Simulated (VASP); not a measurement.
ScAsSe4:

```
Sc As Se
1.0
     3.99987   -4.09769    0.00000
     3.99987    4.09769    0.00000
     0.00000    0.00000    3.83638
Sc As Se
1 1 4
Cartesian
  3.9999 0.0000 1.9182
  0.0000 0.0000 0.0000
  5.5136 0.0000 0.0000
  3.9999 -2.4426 1.9182
  3.9999 2.4426 1.9182
  2.4861 0.0000 0.0000
```

The cell was generated, and may not be a known phase.

- Program: VASP 6.6.1
- Task: relaxation of cell and atoms
- Functional: PBE
- Potentials or basis: VASP PAW PBE potentials, release 64 (Sc_sv, As, Se)
- Cutoff: 500 eV
- k mesh: 2 × 2 × 3
- Occupations: gaussian, width 0.15 eV
- Spin: no spin polarisation

At the start: pressure 17.8 GPa; volume 20.96 Å³/atom.

Problem. How do energy, volume and symmetry change on relaxing?

Solution. Over 7 steps the energy falls by 236.8 meV/atom and the volume is 25.63 Å³/atom (+22.3 %); space group Cmmm (No. 65, to 0.1 Å) before and after.

Step by step:
```tsv
step	energy change (eV)	largest force (eV/Å)	pressure (GPa)	volume (Å³)
1	0.0000	1.7079	17.80	125.76
2	-1.0141	0.4273	-5.29	173.08
3	-1.3970	0.2649	-0.11	153.45
4	-1.3966	0.2732	0.11	152.86
5	-1.4093	0.1420	0.17	152.78
6	-1.4159	0.1432	0.27	152.66
7	-1.4208	0.0698	-0.17	153.75
```

Final structure:
```
Sc As Se
1.0
     4.31541   -4.41022    0.00000
     4.31541    4.41022    0.00000
     0.00000    0.00000    4.03931
Sc As Se
1 1 4
Cartesian
  4.3154 0.0000 2.0197
  0.0000 0.0000 0.0000
  6.0190 0.0000 0.0000
  4.3154 -2.6939 2.0197
  4.3154 2.6939 2.0197
  2.6118 0.0000 4.0393
```

Caveat: the k points lie up to 0.52 Å⁻¹ apart in the final cell, too coarse for converged energies and pressures of a metal; the volume moved by over 15 % at a fixed basis, so the end points are rough; the relaxation stopped at a loose force limit of 0.08 eV/Å, so its end isn't a converged minimum.

Run time: the PBE cell relaxation behind this (6 atoms in its input) took 97 s of wall time on one MPI rank of Intel Xeon 8481C. Command: `mpirun -np 1 vasp_std > vasp.out`. The host was shared with other jobs.
